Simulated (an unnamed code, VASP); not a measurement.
# Na3TeH in VASP and in the unnamed code

INCAR

```
PREC     = Accurate       # precision mode
ENCUT    = 520            # plane-wave cutoff, eV
EDIFF    = 1E-7           # SCF threshold, eV
ISMEAR   = 0              # smearing method
SIGMA    = 0.1            # smearing width, eV
LREAL    = False          # projectors in reciprocal space
LASPH    = True           # aspherical terms in the spheres
NELM     = 100            # most SCF steps
ALGO     = Normal         # electronic algorithm
ISIF     = 2              # what is computed and relaxed
LWAVE    = False          # write WAVECAR
LCHARG   = False          # write CHGCAR
GGA      = PE             # functional
NBANDS   = 39             # bands
```

Contents of KPOINTS:

```
Automatic mesh
0
Gamma
  4 4 2
```

The input POSCAR:

```
Na3TeH
1.0
    0.0000000000      4.7600275683      0.0000000000
    0.0000000000      0.0000000000      4.7600275683
    9.5200551366      0.0000000000      0.0000000000
Na Te H
6 2 2
Direct
    0.0000000000      0.0000000000      0.2500000000
    0.0000000000      0.0000000000      0.7500000000
    0.5000000000      0.0000000000      0.0000000000
    0.5000000000      0.0000000000      0.5000000000
    0.0000000000      0.5000000000      0.0000000000
    0.0000000000      0.5000000000      0.5000000000
    0.5000000000      0.5000000000      0.2500000000
    0.5000000000      0.5000000000      0.7500000000
    0.0000000000      0.0000000000      0.0000000000
    0.0000000000      0.0000000000      0.5000000000
```

Input for the unnamed code:

```yaml
crystal:
  lattice:
    - [0.0, 4.7600275683, 0.0]
    - [0.0, 0.0, 4.7600275683]
    - [9.5200551366, 0.0, 0.0]
  atoms:
    - { symbol: Na, position: [0.0, 0.0, 0.25] }
    - { symbol: Na, position: [0.0, 0.0, 0.75] }
    - { symbol: Na, position: [0.5, 0.0, 0.0] }
    - { symbol: Na, position: [0.5, 0.0, 0.5] }
    - { symbol: Na, position: [0.0, 0.5, 0.0] }
    - { symbol: Na, position: [0.0, 0.5, 0.5] }
    - { symbol: Te, position: [0.5, 0.5, 0.25] }
    - { symbol: Te, position: [0.5, 0.5, 0.75] }
    - { symbol: H, position: [0.0, 0.0, 0.0] }
    - { symbol: H, position: [0.0, 0.0, 0.5] }
basis:
  ecutwfc: 420
kpoints:
  mp_grid: { grid: [4, 4, 2] }
hamiltonian:
  xc: pbe
scf:
  occupations: { method: gaussian, width: 0.1 }
  lower_state_search: "off"
output:
  forces: true
  stress: true
  eigenvalues: true
```

Alike in both runs: task single point; functional PBE; k mesh 4 × 4 × 2; occupations gaussian, width 0.1 eV; no spin polarisation.

|  | VASP | unnamed code |
| --- | --- | --- |
| version | VASP 6.6.1 | unnamed code |
| potentials or method | VASP PAW PBE potentials, release 64 (Na_pv, Te, H) | scalar-relativistic, plane waves, PAW |
| plane-wave cutoff (eV) | 520 | 420 |
| valence electrons in the cell | 56 | 88 |

|  | VASP | unnamed code | unnamed code less VASP |
| --- | --- | --- | --- |
| gap on the k mesh at the Fermi level (eV) | 2.62 | 2.62 | +0.001 |
| least direct gap on the mesh (eV) | 2.62 | 2.62 | +0.001 |
| pressure (GPa) | 0.0 | 0.0 | -0.01 |

VASP's potentials hold 56 valence electrons a cell and the unnamed code's 88, so a difference there can come from the potentials and not from the codes.

Spin-orbit coupling is off throughout.

How long it took:

- unnamed code: 6.2 s of wall time on 1 thread of an Intel Xeon Platinum 8259CL (Skylake/Cascade Lake), started by `dft run input.yaml --threads 1 --pin off --max-ram 2048MiB --backend cpu --events-out ev --progress --plain --runs-dir out`.

Each time is that of a single run on a host shared with other jobs, which can slow it. A run may also have computed things that aren't shown. The unnamed code was a development build.
